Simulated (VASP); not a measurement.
# CuBr2N2 (C2/m) in VASP: single point with PBE

Aim: the single point of CuBr2N2 with PBE.

All numbers are computed with VASP 6.6.1; they aren't measurements. Logs are shortened: lines on timing, memory, paths and dates and some standing lists are left out, and cuts for length are marked.

### 1 The cell of the first run

The structure is monoclinic, space group C2/m (No. 12). The conventional cell has a = 7.674 Å, b = 7.775 Å, c = 4.031 Å, α = 90.00°, β = 100.55°, γ = 90.00°. Within 2.5 Å of Cu (site symmetry 2/m) lie 2 N at 1.87 Å and 2 Br at 2.31 Å. Br (site symmetry m) has 1 Cu at 2.31 Å and 2 N at 2.97 Å within 3.0 Å. N (site symmetry 2) has 1 Cu at 1.87 Å within 2.5 Å.

### 2 Single point, PBE, collinear spin, ferromagnetic start

File INCAR:

```
SYSTEM = CuBr2N2
PREC = Accurate
ENCUT = 820
EDIFF = 1E-6
ISMEAR = 0
SIGMA = 0.1
LREAL = .FALSE.
LASPH = .TRUE.
NELM = 200
ALGO = Normal
ISIF = 2
LWAVE = .FALSE.
LCHARG = .FALSE.
ISPIN = 2
MAGMOM = 0 0.19 0.19 1.73 1.73
LORBIT = 11
LMAXMIX = 4
GGA = PE
NBANDS = 34
GGA_COMPAT = .FALSE.
```

File KPOINTS:

```
regular mesh
0
G
  2 2 2
  0 0 0
```

File POSCAR:

```
CuBr2N2
1.0
    3.8371950000     -3.8872890000      0.0000000000
    3.8371950000      3.8872890000      0.0000000000
   -0.7380830000      0.0000000000      3.9625100000
Cu Br N
1 2 2
Direct
    0.0000000000      0.0000000000      0.0000000000
    0.7527280000      0.7527280000      0.5777260000
    0.2472720000      0.2472720000      0.4222740000
    0.2410870000      0.7589130000      0.0000000000
    0.7589130000      0.2410870000      0.0000000000
```

Potentials or basis: VASP PAW PBE potentials, release 64 (Cu_sv_GW, Br, N).

Launch:

```sh
$ cat potpaw_PBE.64/Cu_sv_GW/POTCAR potpaw_PBE.64/Br/POTCAR potpaw_PBE.64/N/POTCAR > POTCAR
$ mpirun -np 1 vasp_std > vasp.out
```

OUTCAR:

```text
SYSTEM = CuBr2N2
   PREC = Accurate
   ENCUT = 820
   EDIFF = 1E-6
   ISMEAR = 0
   LREAL = .FALSE.
   LASPH = .TRUE.
   NELM = 200
   ISIF = 2
   ISPIN = 2
   LORBIT = 11
   GGA = PE

 ion  position               nearest neighbor table
   1  0.000  0.000  0.000-   4 1.87   5 1.87   2 2.31   3 2.31
   2  0.753  0.753  0.578-   1 2.31
   3  0.247  0.247  0.422-   1 2.31
   4  0.241  0.759  0.000-   1 1.87
   5  0.759  0.241  0.000-   1 1.87

  LATTYP: Found a base centered monoclinic cell.
 ALAT       =     7.6743900000
 B/A-ratio  =     1.0130548487
 C/A-ratio  =     0.5252096866
 COS(beta)  =    -0.1831169768

  Lattice vectors:

 A1 = (   3.8371950000,  -3.8872890000,   0.0000000000)
 A2 = (   3.8371950000,   3.8872890000,   0.0000000000)
 A3 = (  -0.7380830000,   0.0000000000,   3.9625100000)

Analysis of symmetry for initial positions (statically):
=====================================================================
 Subroutine PRICEL returns:
 Original cell was already a primitive cell.

 Routine SETGRP: Setting up the symmetry group for a
 base centered monoclinic supercell.

 Subroutine GETGRP returns: Found  4 space group operations
 (whereof  4 operations were pure point group operations)
 out of a pool of  4 trial point group operations.

The static configuration has the point symmetry C_2h.

Analysis of symmetry for dynamics (positions and initial velocities):
=====================================================================
 Subroutine PRICEL returns:
 Original cell was already a primitive cell.

 Routine SETGRP: Setting up the symmetry group for a
 base centered monoclinic supercell.

 Subroutine GETGRP returns: Found  4 space group operations
 (whereof  4 operations were pure point group operations)
 out of a pool of  4 trial point group operations.

The dynamic configuration has the point symmetry C_2h.

Analysis of structural, dynamic, and magnetic symmetry:
=====================================================================
 Subroutine PRICEL returns:
 Original cell was already a primitive cell.

 Routine SETGRP: Setting up the symmetry group for a
 base centered monoclinic supercell.

 Subroutine GETGRP returns: Found  4 space group operations
 (whereof  4 operations were pure point group operations)
 out of a pool of  4 trial point group operations.

The overall configuration has the point symmetry C_2h.

 Subroutine INISYM returns: Found  4 space group operations
 (whereof  4 operations are pure point group operations),
 and found     1 'primitive' translations

----------------------------------------------------------------------------------------

                                     Primitive cell

  volume of cell :     118.2119

  direct lattice vectors                    reciprocal lattice vectors
     3.837195000 -3.887289000  0.000000000     0.130303516 -0.128624345  0.024271184
     3.837195000  3.887289000  0.000000000     0.130303516  0.128624345  0.024271184
    -0.738083000  0.000000000  3.962510000     0.000000000  0.000000000  0.252365294

  length of vectors
     5.462149873  5.462149873  4.030663967     0.184695205  0.184695205  0.252365294

  position of ions in fractional coordinates (direct lattice)
     0.000000000  0.000000000  0.000000000
     0.752728000  0.752728000  0.577726000
     0.247272000  0.247272000  0.422274000
     0.241087000  0.758913000  0.000000000
     0.758913000  0.241087000  0.000000000

  ion indices of the primitive-cell ions
   primitive index   ion index
                 1           1
                 2           2
                 3           3
                 4           4
                 5           5

----------------------------------------------------------------------------------------

 KPOINTS: regular mesh

Automatic generation of k-mesh.
 Grid dimensions read from file:
 generate k-points for:    2    2    2

 Generating k-lattice:

  Cartesian coordinates                     Fractional coordinates (reciprocal lattice)
     0.065151758 -0.064312172  0.012135592     0.500000000  0.000000000  0.000000000
     0.065151758  0.064312172  0.012135592     0.000000000  0.500000000  0.000000000
     0.000000000  0.000000000  0.126182647     0.000000000  0.000000000  0.500000000

  Length of vectors
     0.092347602  0.092347602  0.126182647

  Shift w.r.t. Gamma in fractional coordinates (k-lattice)
     0.000000000  0.000000000  0.000000000

 Subroutine IBZKPT returns following result:
 ===========================================

 Found      6 irreducible k-points:

 Following reciprocal coordinates:
            Coordinates               Weight
  0.000000  0.000000  0.000000      1.000000
  0.500000  0.000000  0.000000      2.000000
  0.500000  0.500000  0.000000      1.000000
  0.000000  0.000000  0.500000      1.000000
  0.500000  0.000000  0.500000      2.000000
  0.500000  0.500000  0.500000      1.000000
   k-points           NKPTS =      6   k-points in BZ     NKDIM =      6   number of bands    NBANDS=     34
   number of dos      NEDOS =    301   number of ions     NIONS =      5
   total plane-waves  NPLWV = 116640
   dimension x,y,z NGX =    54 NGY =   54 NGZ =   40
   dimension x,y,z NGXF=   108 NGYF=  108 NGZF=   80
   ions per type =               1   2   2
   NGX,Y,Z   is equivalent  to a cutoff of  16.44, 16.44, 16.50 a.u.
   NGXF,Y,Z  is equivalent  to a cutoff of  32.87, 32.87, 33.00 a.u.
 SYSTEM =  CuBr2N2
   PREC   = accura    normal or accurate (medium, high low for compatibility)
   ISTART =      0    job   : 0-new  1-cont  2-samecut
   ICHARG =      2    charge: 1-file 2-atom 10-const
   ISPIN  =      2    spin polarized calculation?
   LNONCOLLINEAR =      F non collinear calculations
   LSORBIT =      F    spin-orbit coupling
   LASPH  =      T    aspherical Exc in radial PAW
   ENCUT  =  820.0 eV  60.27 Ry    7.76 a.u.  12.75 12.75  9.41*2*pi/ulx,y,z
   NELM   =    200;   NELMIN=  2; NELMDL= -5     # of ELM steps
   EDIFF  = 0.1E-05   stopping-criterion for ELM
   LREAL  =      F    real-space projection
   EDIFFG = 0.1E-04   stopping-criterion for IOM
   NSW    =      0    number of steps for IOM
   IBRION =     -1    ionic relax: 0-MD 1-quasi-New 2-CG
   NFREE  =      0    steps in history (QN), initial steepest desc. (CG)
   ISIF   =      2    stress and relaxation
   ISYM   =      2    0-nonsym 1-usesym 2-fastsym
   POTIM  = 0.5000    time-step for ionic-motion
   TEBEG  =    0.0;   TEEND  =   0.0 temperature during run
   PSTRESS=    0.0 pullay stress
   NELECT =      43.0000    total number of electrons
   NUPDOWN=      -1.0000    fix difference up-down
   EMIN   =  10.00;   EMAX   =-10.00  energy-range for DOS
   EFERMI =   0.00;   METHOD = LEGACY
   ISMEAR =     0;   SIGMA  =   0.10  broadening in eV -4-tet -1-fermi 0-gaus
   EFERMI_NEDOS =   21; number of points for ismear=-14 and -15
   IALGO  =     38    algorithm
   IMIX   =      4    mixing-type and parameters
     AMIX     =   0.40;   BMIX     =  1.00
     AMIX_MAG =   1.60;   BMIX_MAG =  1.00
  volume/ion in A,a.u.               =      23.64       159.55
  Fermi-wavevector in a.u.,A,eV,Ry     =   1.168631  2.208392 18.581446  1.365698
  Thomas-Fermi vector in A             =   2.305115
   LORBIT       =     11    0 simple, 1 ext, 2 COOP (PROOUT), +10 PAW based schemes
   GGA     = PE    functional components
   LHFCALC =     F    Hartree Fock is set to
   AEXX    =    0.0000 exact exchange contribution
   IVDW    =     0    specifies the selected vdW correction
   LEPSILON=     F    determine dielectric tensor
   LRPA    =     F    only Hartree local field effects (RPA)
 spin polarized calculation
 Gauss-broadening in eV      SIGMA  =   0.10
  energy-cutoff  :      820.00
  volume of cell :      118.21
 maximum number of plane-waves:      6343
 NGX is ok and might be reduce to    54
   NGX = 25   NGY = 25   NGZ = 19

 number of electron      42.9999992 magnetization       4.9654405

 Free energy of the ion-electron system (eV)
  ---------------------------------------------------
  ext. energy  EPLUGINS =         0.00000000
  ---------------------------------------------------
  free energy    TOTEN  =       -15.08907352 eV

  energy without entropy =      -15.07861031  energy(sigma->0) =      -15.08384192

 E-fermi :  -0.4045     XC(G=0):  -8.3143

 val. band max:       -0.4823812890   @ k =   0.5000   0.5000   0.0000
 cond. band min:      -0.3733223418   @ k =   0.5000   0.5000   0.0000
 fundamental gap:      0.1090589472
 Fermi energy:        -0.4044521891

 spin component 1

 k-point     1 :       0.0000    0.0000    0.0000
  band No.  band energies     occupation
      1    -113.4405      1.00000
      2     -71.2352      1.00000
      3     -70.8272      1.00000
      4     -70.3103      1.00000
      5     -15.1436      1.00000
      6     -14.0927      1.00000
[... 205 lines left out ...]
     32      11.3543      0.00000
     33      11.6306      0.00000
 Fermi energy:        -0.4044521891

 spin component 2

 k-point     1 :       0.0000    0.0000    0.0000
  band No.  band energies     occupation
      1    -113.3617      1.00000
      2     -71.1043      1.00000
      3     -70.8774      1.00000
      4     -70.1648      1.00000
      5     -14.3463      1.00000
      6     -13.7731      1.00000
[... 205 lines left out ...]
     32      11.5952      0.00000
     33      11.9782      0.00000
 [bands above 33 left out]

------------------------ aborting loop because EDIFF is reached ----------------------------------------

  FORCE on cell =-STRESS in cart. coord.  units (eV):
  Direction    XX          YY          ZZ          XY          YZ          ZX
  --------------------------------------------------------------------------------------
  -------------------------------------------------------------------------------------
  Total       -0.1580770      0.3191304      1.1358297      0.0000000      0.0000000     -0.4184474
  in kB       -2.1424873      4.3253146     15.3943985      0.0000000      0.0000000     -5.6714021
  external PRESSURE =       5.8590753 kB  Pullay stress =       0.0000000 kB

 VOLUME and BASIS-vectors are now :
 -----------------------------------------------------------------------------
  energy-cutoff  :      820.00
  volume of cell :      118.21
      direct lattice vectors                 reciprocal lattice vectors
     3.837195000 -3.887289000  0.000000000     0.130303516 -0.128624345  0.024271184
     3.837195000  3.887289000  0.000000000     0.130303516  0.128624345  0.024271184
    -0.738083000  0.000000000  3.962510000     0.000000000  0.000000000  0.252365294

 POSITION                                       TOTAL-FORCE (eV/Angst)
 -----------------------------------------------------------------------------------
      0.00000      0.00000      0.00000         0.000000      0.000000      0.000000
      5.35032      0.00000      2.28925        -0.006995      0.000000      0.175677
      1.58599      0.00000      1.67326         0.006995      0.000000     -0.175677
      3.83719      2.01294      0.00000         0.000000     -0.073068      0.000000
      3.83719     -2.01294      0.00000        -0.000000      0.073068      0.000000
 -----------------------------------------------------------------------------------
    total drift:                                0.000000     -0.000000     -0.000000

  FREE ENERGIE OF THE ION-ELECTRON SYSTEM (eV)
  ---------------------------------------------------
  free  energy   TOTEN  =       -15.0890735247 eV

  energy  without entropy=      -15.0786103137  energy(sigma->0) =      -15.08384192

 total charge

# of ion       s       p       d       f       tot
--------------------------------------------------
    1        2.306   6.453   8.794   0.012  17.565
    2        1.622   3.161   0.018   0.000   4.802
    3        1.622   3.161   0.018   0.000   4.802
    4        1.350   1.976   0.000   0.000   3.326
    5        1.350   1.976   0.000   0.000   3.326
--------------------------------------------------
tot          8.250  16.727   8.831   0.012  33.820

 magnetization (x)

# of ion       s       p       d       f       tot
--------------------------------------------------
    1       -0.004   0.064   0.048   0.006   0.113
    2        0.011   0.178   0.001   0.000   0.190
    3        0.011   0.178   0.001   0.000   0.190
    4        0.035   1.465   0.000   0.000   1.500
    5        0.035   1.465   0.000   0.000   1.500
--------------------------------------------------
tot          0.087   3.349   0.050   0.006   3.492
```

Run time: 7.2 min. Hardware: 1 thread of Intel Xeon 6975P-C (Granite Rapids), shared host; peak memory 0.47 GiB.

Results:

- Free energy: -15.0891 eV
- Pressure: 0.6 GPa
- Largest force: 0.176 eV/Å
- Band gap on the k mesh: 0.11 eV
- Net moment: 4.97 μB per cell
- Site moments: Cu +0.11; Br +0.19; N +1.50 μB
- Valence electrons inside the program's atomic spheres: Cu 17.57; Br 4.80; N 3.33

Forces on the atoms (eV/Å):
```
Cu   0.000  0.000  0.000
Br  -0.007  0.000  0.176
Br   0.007  0.000 -0.176
N    0.000 -0.073  0.000
N    0.000  0.073  0.000
```

Caveat: the k points lie up to 0.79 Å⁻¹ apart; a cell with one magnetic atom can't hold antiferromagnetic order, which such compounds often take. A k mesh can miss the band edges.
